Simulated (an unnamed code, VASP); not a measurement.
**Two plane-wave programs on ZrB**

The input INCAR:

```
SYSTEM = ZrB
ALGO     = Normal         ! electronic algorithm
EDIFF    = 1E-6           ! SCF threshold, eV
ENCUT    = 520            ! plane-wave cutoff, eV
GGA      = PE             ! functional
ISIF     = 2              ! what is computed and relaxed
ISMEAR   = 0              ! smearing method
LASPH    = .TRUE.         ! aspherical terms in the spheres
LCHARG   = .FALSE.        ! write CHGCAR
LREAL    = .FALSE.        ! projectors in reciprocal space
LWAVE    = .FALSE.        ! write WAVECAR
NBANDS   = 14             ! bands
NELM     = 100            ! most SCF steps
PREC     = Accurate       ! precision mode
SIGMA    = 0.05           ! smearing width, eV
```

Contents of KPOINTS:

```
k-points
0
G
  12 12 12
  0 0 0
```

File POSCAR:

```
ZrB
1.0
    0.0189764695      2.4281849137      2.4134171361
    2.4425747214     -0.0404901885      2.4728837942
    2.4107144384      2.4557912887     -0.0086299055
Zr B
1 1
Direct
    0.5002129428      0.5081497974      0.4972965498
   -0.0002129428     -0.0081497974      0.0027034502
```

Input for the unnamed code:

```yaml
crystal:
  lattice:
    - [0.0189764695, 2.4281849137, 2.4134171361]
    - [2.4425747214, -0.0404901885, 2.4728837942]
    - [2.4107144384, 2.4557912887, -0.0086299055]
  atoms:
    - { symbol: Zr, position: [0.5002129428, 0.5081497974, 0.4972965498] }
    - { symbol: B, position: [-0.0002129428, -0.0081497974, 0.0027034502] }
basis:
  ecutwfc: 420
  ecutrho_ratio: 4
kpoints:
  mp_grid: { grid: [12, 12, 12] }
hamiltonian:
  xc: pbe
scf:
  occupations: { method: gaussian, width: 0.05 }
output:
  forces: true
  stress: true
  eigenvalues: true
```

Change from the starting cell: all atoms moved at random (sigma 0.15 Å), cell strained at random (1 %).

Alike in both runs: task single point; functional PBE; k mesh 12 × 12 × 12; occupations gaussian, width 0.05 eV; no spin polarisation.

|  | VASP | unnamed code |
| --- | --- | --- |
| version | VASP 6.6.1 | unnamed code |
| potentials or method | VASP PAW PBE potentials, release 64 (Zr_sv, B), cutoff 520 eV | scalar-relativistic, plane waves, PAW |
| valence electrons in the cell | 15 | 15 |

```csv
,VASP,unnamed code,unnamed code less VASP
gap on the k mesh at the Fermi level (eV),none,none,-
pressure (GPa),2.3,2.2,-0.11
"traceless stress, the component that is largest in VASP (GPa)",3.17,3.17,-0.007
rms of the force components (eV/Å),0.206,0.206,-0.0006
```

Atom by atom the forces differ by 0.001 eV/Å (rms over components). A gap of «none» marks a metal or a gap that the smearing closes. With one functional, cell and mesh, what is left measures potentials, basis and numerics.

Run times:

|  | unnamed code | VASP |
| --- | --- | --- |
| wall time | 13 s | not given |
| run on | 2 threads | 1 core |
| processor | Arm Neoverse V1 | Intel Xeon 8259CL |
| launch command | `dft run input.yaml --threads 2 --pin off --max-ram 2662MiB --backend cpu --events-out ev --progress --plain --runs-dir out` | `mpirun -np 1 vasp_std > vasp.out` |

Each run was timed once on a host shared with other jobs, which can slow it. A time includes anything else that the run computed. The unnamed code was a development build. These times show the scale of the cost.
